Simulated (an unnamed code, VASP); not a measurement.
## Two plane-wave programs on InCu3O3

```
In Cu O
1.0
     5.98268    0.00000    0.00000
    -2.99134    5.18115    0.00000
     0.00000    0.00000    5.77744
In Cu O
2 6 6
Direct
  0.00000 0.00000 0.00000
  0.00000 0.00000 0.50000
  0.00000 0.50000 0.00000
  0.00000 0.50000 0.50000
  0.50000 0.50000 0.00000
  0.50000 0.50000 0.50000
  0.50000 0.00000 0.00000
  0.50000 0.00000 0.50000
  0.00000 0.70988 0.75000
  0.00000 0.29012 0.25000
  0.29012 0.29012 0.75000
  0.70988 0.70988 0.25000
  0.70988 0.00000 0.75000
  0.29012 0.00000 0.25000
```

Alike in both runs: functional PBE; k mesh 6 × 6 × 6; occupations gaussian, width 0.1 eV; no spin polarisation.

The unnamed code relaxed the structure, and its values are those at the end. VASP's run is a single point on that final structure, the one shown.

|  | VASP | unnamed code |
| --- | --- | --- |
| version | VASP 6.6.1 | unnamed code |
| potentials or method | VASP PAW PBE potentials, release 64 (In_d, Cu, O) | scalar-relativistic, plane waves, PAW |
| plane-wave cutoff (eV) | 520 | 420 |
| valence electrons in the cell | 128 | 176 |

The unnamed code gave:

| Property | Result |
| --- | --- |
| gap on the k mesh at the Fermi level (eV) | none |
| pressure (GPa) | 0.0 |
| rms of the force components (eV/Å) | 0.002 |

Which values does VASP return?

gap on the k mesh at the Fermi level (eV): none; pressure (GPa): 0.5; rms of the force components (eV/Å): 0.023.

A gap of «none» marks a metal or a gap that the smearing closes. VASP's potentials hold 128 valence electrons a cell and the unnamed code's 176, so a difference there can come from the potentials and not from the codes.

How long it took:

|  | unnamed code | VASP |
| --- | --- | --- |
| wall time | 171 s | not given |
| run on | 1 thread | 1 core |
| processor | Intel Xeon Platinum 8259CL (Skylake/Cascade Lake) | Intel Xeon Platinum 8488C (Sapphire Rapids) |
| launch command | `dft run input.yaml --threads 1 --pin off --max-ram 2560MiB --backend cpu --events-out ev --progress --plain --runs-dir out` | `mpirun -np 1 vasp_std > vasp.out` |

Each run was timed once on a host shared with other jobs, which can slow it. The unnamed code's time covers its whole relaxation, of 5 steps. The unnamed code was a development build. These times show the scale of the cost.
